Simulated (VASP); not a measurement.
# CuO in VASP: further runs, part 2 of 2

VASP 6.6.1. The steps go on from the part before.

## Step 4: Single point, r2SCAN

This run uses another cell than the first one, of 10.57 Å³/atom.

The input, POSCAR:

```
CuO
1.0
    2.3755041962     -1.7359473225      0.0000000000
    2.3755041962      1.7359473225      0.0000000000
   -0.8718787375      0.0000000000      5.1260155593
Cu O
2 2
Direct
    0.4968000000      0.0032000000      0.5000000000
    0.0032000000      0.4968000000      0.0000000000
    0.4056000000      0.5714000000      0.7537000000
    0.5714000000      0.4056000000      0.2537000000
```

The input, INCAR.step1:

```
  PREC = Accurate
  ENCUT = 900
  ISMEAR = -1
  SIGMA = 0.05
  LREAL = False
  LASPH = True
  NELM = 120
  NBANDS = 33
  GGA = PE
  ALGO = Normal
  EDIFF = 1E-5
  LWAVE = True
  LCHARG = False
  GGA_COMPAT = False
```

The input, INCAR.step2:

```
  PREC = Accurate
  ENCUT = 900
  EDIFF = 1E-6
  ISMEAR = -1
  SIGMA = 0.05
  LREAL = False
  LASPH = True
  NELM = 120
  ALGO = Normal
  ISIF = 2
  LWAVE = False
  LCHARG = False
  METAGGA = R2SCAN
  LMIXTAU = True
  NBANDS = 33
  ISTART = 1
  GGA_COMPAT = False
```

The input, KPOINTS:

```
regular mesh
0
Gamma
  10 10 5
```

Run with:

```bash
$ cat potpaw_PBE.64/Cu_sv_GW/POTCAR potpaw_PBE.64/O/POTCAR > POTCAR
$ cp INCAR.step1 INCAR
$ mpirun -np 1 vasp_std > vasp.out
$ cp INCAR.step2 INCAR
$ mpirun -np 1 vasp_std > vasp.out
```

Run time: 20 min. Hardware: 1 thread of AMD EPYC 9R45 (Zen 5), shared host; peak memory 0.51 GiB.

Results (log left out):

- Free energy: -36.5296 eV
- Pressure: -8.1 GPa
- Largest force: 0.722 eV/Å
- Band gap on the k mesh: zero (bands 25 and 26 overlap by 0.58 eV)

Forces on the atoms (eV/Å):
```
Cu  -0.533 -0.288  0.205
Cu  -0.533  0.288  0.205
O    0.533 -0.441 -0.205
O    0.533  0.441 -0.205
```

Stress tensor (GPa, compression positive):
```
 -8.78   0.00  -0.10
  0.00  -5.01   0.00
 -0.10   0.00 -10.41
```

Levels at points of the mesh, in eV from the Fermi level:
| k point | band 23 | band 24 | band 25 | band 26 | band 27 | band 28 |
| --- | --- | --- | --- | --- | --- | --- |
| (0.00, 0.00, 0.00) | -2.20 | -1.78 | 0.19 | 0.90 | 1.86 | 6.43 |
| (0.50, 0.00, 0.00) | -1.58 | -1.49 | -0.01 | 0.30 | 5.27 | 6.61 |
| (0.50, 0.50, 0.00) | -1.64 | -1.33 | -0.73 | 1.05 | 3.79 | 7.35 |

Caveat: the stress differs along the axes, from -10 to -5 GPa; the PAW data sets were made with another functional, which shifts forces and pressure a little; semilocal functionals often make such compounds metallic where correlation or magnetic order opens a gap, which also shifts bond lengths. With open d or f shells a metallic result of r2SCAN can be an artefact of self-interaction; +U or a hybrid may open a gap.

## Step 5: Single point, RPBE

This run uses another cell than the first one, of 9.55 Å³/atom.

The input, INCAR:

```
SYSTEM = CuO
PREC = Accurate
ENCUT = 1340
EDIFF = 1E-6
ISMEAR = -1
SIGMA = 0.05
LREAL = .FALSE.
LASPH = .TRUE.
NELM = 120
ALGO = Normal
ISIF = 2
LWAVE = .FALSE.
LCHARG = .TRUE.
GGA = RP
LELF = .TRUE.
LVHAR = .TRUE.
NBANDS = 33
GGA_COMPAT = .FALSE.
```

The input, KPOINTS:

```
Automatic mesh
0
G
  10 10 5
  0 0 0
```

The input, POSCAR:

```
CuO
1.0
    2.2967865698     -1.6784228387      0.0000000000
    2.2967865698      1.6784228387      0.0000000000
   -0.8429870921      0.0000000000      4.9561536082
Cu O
2 2
Direct
    0.4968000000      0.0032000000      0.5000000000
    0.0032000000      0.4968000000      0.0000000000
    0.4056000000      0.5714000000      0.7537000000
    0.5714000000      0.4056000000      0.2537000000
```

Potentials or basis: VASP PAW PBE potentials, release 64 (Cu_sv_GW, O_h).

Run with:

```bash
$ cat potpaw_PBE.64/Cu_sv_GW/POTCAR potpaw_PBE.64/O_h/POTCAR > POTCAR
$ mpirun -np 1 vasp_std > vasp.out
```

OUTCAR:

```text
SYSTEM = CuO
   PREC = Accurate
   ENCUT = 1340
   EDIFF = 1E-6
   ISMEAR = -1
   LREAL = .FALSE.
   LASPH = .TRUE.
   NELM = 120
   ISIF = 2
   GGA = RP

 ion  position               nearest neighbor table
   1  0.497  0.003  0.500-   4 1.87   3 1.89   4 1.94   3 1.98
   2  0.003  0.497  0.000-   3 1.87   4 1.89   3 1.94   4 1.98
   3  0.406  0.571  0.754-   2 1.87   1 1.89   2 1.94   1 1.98
   4  0.571  0.406  0.254-   1 1.87   2 1.89   1 1.94   2 1.98

  LATTYP: Found a base centered monoclinic cell.
 ALAT       =     4.5935731396
 B/A-ratio  =     0.7307700510
 C/A-ratio  =     1.0944277397
 COS(beta)  =    -0.1676807457

  Lattice vectors:

 A1 = (   2.2967865698,  -1.6784228387,   0.0000000000)
 A2 = (   2.2967865698,   1.6784228387,   0.0000000000)
 A3 = (  -0.8429870921,   0.0000000000,   4.9561536082)

Analysis of symmetry for initial positions (statically):
=====================================================================
 Subroutine PRICEL returns:
 Original cell was already a primitive cell.

 Routine SETGRP: Setting up the symmetry group for a
 base centered monoclinic supercell.

 Subroutine GETGRP returns: Found  2 space group operations
 (whereof  1 operations were pure point group operations)
 out of a pool of  4 trial point group operations.

The static configuration has the point symmetry C_1 .
 The point group associated with its full space group is C_1h.

Analysis of symmetry for dynamics (positions and initial velocities):
=====================================================================
 Subroutine PRICEL returns:
 Original cell was already a primitive cell.

 Routine SETGRP: Setting up the symmetry group for a
 base centered monoclinic supercell.

 Subroutine GETGRP returns: Found  2 space group operations
 (whereof  1 operations were pure point group operations)
 out of a pool of  4 trial point group operations.

The dynamic configuration has the point symmetry C_1 .
 The point group associated with its full space group is C_1h.

 Subroutine INISYM returns: Found  2 space group operations
 (whereof  1 operations are pure point group operations),
 and found     1 'primitive' translations

----------------------------------------------------------------------------------------

                                     Primitive cell

  volume of cell :      38.2117

  direct lattice vectors                    reciprocal lattice vectors
     2.296786570 -1.678422839  0.000000000     0.217695456 -0.297898711  0.037027597
     2.296786570  1.678422839  0.000000000     0.217695456  0.297898711  0.037027597
    -0.842987092  0.000000000  4.956153608     0.000000000  0.000000000  0.201769372

  length of vectors
     2.844702405  2.844702405  5.027333869     0.370818010  0.370818010  0.201769372

  position of ions in fractional coordinates (direct lattice)
     0.496800000  0.003200000  0.500000000
     0.003200000  0.496800000  0.000000000
     0.405600000  0.571400000  0.753700000
     0.571400000  0.405600000  0.253700000

  ion indices of the primitive-cell ions
   primitive index   ion index
                 1           1
                 2           2
                 3           3
[... 22 lines left out ...]

 Subroutine IBZKPT returns following result:
 ===========================================

 Found    141 irreducible k-points:

 Following reciprocal coordinates:
            Coordinates               Weight
  0.000000  0.000000  0.000000      1.000000
  0.100000 -0.000000  0.000000      4.000000
  0.200000 -0.000000  0.000000      4.000000
  0.300000 -0.000000  0.000000      4.000000
  0.400000 -0.000000  0.000000      4.000000
  0.500000 -0.000000  0.000000      2.000000
[... 16 lines left out ...]
  0.300000  0.300000  0.000000      2.000000
  0.400000  0.300000  0.000000      4.000000
 [... further k-points ...]
   k-points           NKPTS =    141   k-points in BZ     NKDIM =    141   number of bands    NBANDS=     33
   number of dos      NEDOS =    301   number of ions     NIONS =      4
   total plane-waves  NPLWV =  77760
   dimension x,y,z NGX =    36 NGY =   36 NGZ =   60
   dimension x,y,z NGXF=    72 NGYF=   72 NGZF=  120
   ions per type =               2   2
   NGX,Y,Z   is equivalent  to a cutoff of  21.04, 21.04, 19.84 a.u.
   NGXF,Y,Z  is equivalent  to a cutoff of  42.08, 42.08, 39.68 a.u.
 SYSTEM =  CuO
   PREC   = accura    normal or accurate (medium, high low for compatibility)
   ISTART =      0    job   : 0-new  1-cont  2-samecut
   ICHARG =      2    charge: 1-file 2-atom 10-const
   ISPIN  =      1    spin polarized calculation?
   LNONCOLLINEAR =      F non collinear calculations
   LSORBIT =      F    spin-orbit coupling
   LASPH  =      T    aspherical Exc in radial PAW
   ENCUT  = 1340.0 eV  98.49 Ry    9.92 a.u.   8.49  8.49 15.01*2*pi/ulx,y,z
   NELM   =    120;   NELMIN=  2; NELMDL= -5     # of ELM steps
   EDIFF  = 0.1E-05   stopping-criterion for ELM
   LREAL  =      F    real-space projection
   EDIFFG = 0.1E-04   stopping-criterion for IOM
   NSW    =      0    number of steps for IOM
   IBRION =     -1    ionic relax: 0-MD 1-quasi-New 2-CG
   NFREE  =      0    steps in history (QN), initial steepest desc. (CG)
   ISIF   =      2    stress and relaxation
   ISYM   =      2    0-nonsym 1-usesym 2-fastsym
   POTIM  = 0.5000    time-step for ionic-motion
   TEBEG  =    0.0;   TEEND  =   0.0 temperature during run
   PSTRESS=    0.0 pullay stress
   NELECT =      50.0000    total number of electrons
   NUPDOWN=      -1.0000    fix difference up-down
   EMIN   =  10.00;   EMAX   =-10.00  energy-range for DOS
   EFERMI =   0.00;   METHOD = LEGACY
   ISMEAR =    -1;   SIGMA  =   0.05  broadening in eV -4-tet -1-fermi 0-gaus
   EFERMI_NEDOS =   21; number of points for ismear=-14 and -15
   IALGO  =     38    algorithm
   IMIX   =      4    mixing-type and parameters
     AMIX     =   0.40;   BMIX     =  1.00
     AMIX_MAG =   1.60;   BMIX_MAG =  1.00
  volume/ion in A,a.u.               =       9.55        64.47
  Fermi-wavevector in a.u.,A,eV,Ry     =   1.790603  3.383749 43.623790  3.206258
  Thomas-Fermi vector in A             =   2.853340
   LORBIT       =      0    0 simple, 1 ext, 2 COOP (PROOUT), +10 PAW based schemes
   GGA     = RP    functional components
   LHFCALC =     F    Hartree Fock is set to
   AEXX    =    0.0000 exact exchange contribution
   IVDW    =     0    specifies the selected vdW correction
   LEPSILON=     F    determine dielectric tensor
   LRPA    =     F    only Hartree local field effects (RPA)
 non-spin polarized calculation
  energy-cutoff  :     1340.00
  volume of cell :       38.21
 maximum number of plane-waves:      4282
 NGX is ok and might be reduce to    36

 number of electron      50.0000003 magnetization

 Free energy of the ion-electron system (eV)
  ---------------------------------------------------
  ext. energy  EPLUGINS =         0.00000000
  ---------------------------------------------------
  free energy    TOTEN  =       -17.59887018 eV

  energy without entropy =      -17.58059622  energy(sigma->0) =      -17.58973320

 E-fermi :   7.1584     XC(G=0): -12.4175

 val. band max:        7.1482704333   @ k =   0.5000   0.1000   0.2000
 cond. band min:       7.1680315393   @ k =  -0.1000   0.0000   0.4000
 fundamental gap:      0.0197611061
 Fermi energy:         7.1584490816

 k-point     1 :       0.0000    0.0000    0.0000
  band No.  band energies     occupation
      1    -105.8055      2.00000
      2    -105.8046      2.00000
      3     -63.2582      2.00000
      4     -63.2579      2.00000
      5     -63.2333      2.00000
      6     -63.2211      2.00000
[... 853 lines left out ...]
     32      20.9713      0.00000
     33      21.9572      0.00000

 [... further k-points ...]

------------------------ aborting loop because EDIFF is reached ----------------------------------------

  FORCE on cell =-STRESS in cart. coord.  units (eV):
  Direction    XX          YY          ZZ          XY          YZ          ZX
  --------------------------------------------------------------------------------------
  -------------------------------------------------------------------------------------
  Total        6.0428108      5.1982444      6.4207634      0.0000000      0.0000000     -0.9964713
  in kB      253.3686087    217.9568398    269.2157573      0.0000000      0.0000000    -41.7809773
  external PRESSURE =     246.8470686 kB  Pullay stress =       0.0000000 kB

 VOLUME and BASIS-vectors are now :
 -----------------------------------------------------------------------------
  energy-cutoff  :     1340.00
  volume of cell :       38.21
      direct lattice vectors                 reciprocal lattice vectors
     2.296786570 -1.678422839  0.000000000     0.217695456 -0.297898711  0.037027597
     2.296786570  1.678422839  0.000000000     0.217695456  0.297898711  0.037027597
    -0.842987092  0.000000000  4.956153608     0.000000000  0.000000000  0.201769372

 POSITION                                       TOTAL-FORCE (eV/Angst)
 -----------------------------------------------------------------------------------
      0.72690     -0.82847      2.47808        -0.800122     -0.477842      0.323248
      1.14839      0.82847      0.00000        -0.800122      0.477842      0.323248
      1.60860      0.27828      3.73545         0.800122     -0.028396     -0.323248
      2.03009     -0.27828      1.25738         0.800122      0.028396     -0.323248
 -----------------------------------------------------------------------------------
    total drift:                               -0.001113     -0.000000     -0.000407

  FREE ENERGIE OF THE ION-ELECTRON SYSTEM (eV)
  ---------------------------------------------------
  free  energy   TOTEN  =       -17.5988701838 eV

  energy  without entropy=      -17.5805962199  energy(sigma->0) =      -17.58973320
```

OSZICAR:

```text
N       E                     dE             d eps       ncg     rms          rms(c)
DAV:   1     0.136200137565E+04    0.13620E+04   -0.50515E+04 13962   0.901E+03
DAV:   2     0.149535203405E+03   -0.12125E+04   -0.11681E+04 15982   0.159E+03
DAV:   3    -0.144910028939E+02   -0.16403E+03   -0.15801E+03 18316   0.652E+02
DAV:   4    -0.231436496352E+02   -0.86526E+01   -0.85104E+01 15961   0.179E+02
DAV:   5    -0.234493310096E+02   -0.30568E+00   -0.30353E+00 16804   0.292E+01    0.173E+01
DAV:   6    -0.209908399808E+02    0.24585E+01   -0.38724E+01 16332   0.339E+02    0.149E+01
DAV:   7    -0.175190310184E+02    0.34718E+01   -0.13633E+01 15004   0.285E+02    0.421E+00
DAV:   8    -0.176133102355E+02   -0.94279E-01   -0.15891E+00 17716   0.164E+01    0.224E+00
DAV:   9    -0.176021975675E+02    0.11113E-01   -0.61224E-02 17820   0.130E+01    0.613E-01
DAV:  10    -0.175985748056E+02    0.36228E-02   -0.12189E-02 18012   0.680E+00    0.133E-01
DAV:  11    -0.175988931603E+02   -0.31835E-03   -0.20276E-03 17412   0.726E-01    0.681E-02
DAV:  12    -0.175988690407E+02    0.24120E-04   -0.27750E-04 17172   0.294E-01    0.173E-02
DAV:  13    -0.175988685710E+02    0.46964E-06   -0.28314E-05 15892   0.247E-01    0.868E-03
DAV:  14    -0.175988699264E+02   -0.13554E-05   -0.78421E-07  7228   0.599E-02    0.249E-03
DAV:  15    -0.175988701838E+02   -0.25736E-06   -0.34737E-07  7348   0.304E-02
   1 F= -.17598870E+02 E0= -.17589733E+02  d E =-.182740E-01
```

stdout:

```text
POSCAR found type information on POSCAR CuO
 POSCAR found :  2 types and       4 ions
 scaLAPACK will be used
 -----------------------------------------------------------------------------
|                                                                             |
|                                                                             |
|     You enforced a specific xc type in the INCAR file but a different       |
|     I HOPE YOU KNOW WHAT YOU ARE DOING!                                     |
|                                                                             |
 -----------------------------------------------------------------------------

 LDA part: xc-table for (Slater+PW92), standard interpolation
 POSCAR, INCAR and KPOINTS ok, starting setup
 FFT: planning ... GRIDC
 FFT: planning ... GRID_SOFT
 FFT: planning ... GRID
 WAVECAR not read
 entering main loop
```

Run time: 9.3 min. Hardware: 1 thread of Intel Xeon Platinum 8488C (Sapphire Rapids), shared host; peak memory 0.79 GiB.

What came out:

| Property | Result |
| --- | --- |
| Free energy | -17.5989 eV |
| Pressure | 24.7 GPa |
| Largest force | 0.986 eV/Å |
| Band gap on the k mesh | zero (bands 25 and 26 overlap by 0.59 eV) |

Forces in eV/Å, atoms in the order of the input:
```
Cu  -0.800 -0.478  0.323
Cu  -0.800  0.478  0.323
O    0.800 -0.028 -0.323
O    0.800  0.028 -0.323
```

Stress tensor (GPa, compression positive):
```
25.34  0.00 -4.18
 0.00 21.80  0.00
-4.18  0.00 26.92
```

Levels at points of the mesh, in eV from the Fermi level:
```
           k point  band 23  band 24  band 25  band 26  band 27  band 28
(0.00, 0.00, 0.00)    -2.33    -1.79     0.21     0.97     1.92     6.10
(0.50, 0.00, 0.00)    -1.65    -1.53    -0.03     0.29     4.89     6.57
(0.50, 0.50, 0.00)    -1.72    -1.33    -0.72     1.13     3.20     7.31
```

Caveat: the stress differs along the axes, from 22 to 27 GPa; the PAW data sets were made with another functional, which shifts forces and pressure a little; semilocal functionals often make such compounds metallic where correlation or magnetic order opens a gap, which also shifts bond lengths. With open d or f shells a metallic result of RPBE can be an artefact of self-interaction; +U or a hybrid may open a gap.

## Step 6: Summary

```tsv
level	potentials or basis	cell	k mesh	cutoff (eV)	gap on the mesh (eV)	pressure (GPa)	largest force (eV/Å)
PBE	VASP PAW PBE potentials, release 64 (Cu_sv_GW, O)	a = 2.904, b = 2.904, c = 5.132 Å, angles 97.8, 97.8, 72.3°, 4 atoms, atomic positions A	8 × 8 × 5	820	none	5.8	0.01
PBE	VASP PAW PBE potentials, release 64 (Cu_sv_GW, O)	a = 3.020, b = 3.020, c = 5.138 Å, angles 98.1, 98.1, 72.3°, 4 atoms, atomic positions B	8 × 8 × 5	820	none	-4.3	0.01
r2SCAN	VASP PAW PBE potentials, release 64 (Cu_sv_GW, O)	a = 2.942, b = 2.942, c = 5.200 Å, angles 97.8, 97.8, 72.3°, 4 atoms, atomic positions C	10 × 10 × 5	900	none	-8.1	0.72
RPBE	VASP PAW PBE potentials, release 64 (Cu_sv_GW, O_h)	a = 2.845, b = 2.845, c = 5.027 Å, angles 97.8, 97.8, 72.3°, 4 atoms, atomic positions C	10 × 10 × 5	1340	none	24.7	0.99
```

Alike in all rows: task single point; no spin polarisation; smearing fermi-dirac 0.05 eV.

Caveats: semilocal functionals often make such compounds metallic where correlation or magnetic order opens a gap, which also shifts bond lengths; the PAW data sets were made with another functional, which shifts forces and pressure a little (at least some runs); the cell stands under pressure (at least some runs); semilocal functionals underestimate gaps, and a narrow one can read as zero (at least some runs); the stress differs along the axes, from -9 to -1 GPa (at least some runs); the stress differs along the axes, from -10 to -5 GPa (at least some runs); the stress differs along the axes, from 22 to 27 GPa (at least some runs).

Total energies depend on the potentials used, so only differences within one code and one set of settings carry meaning.
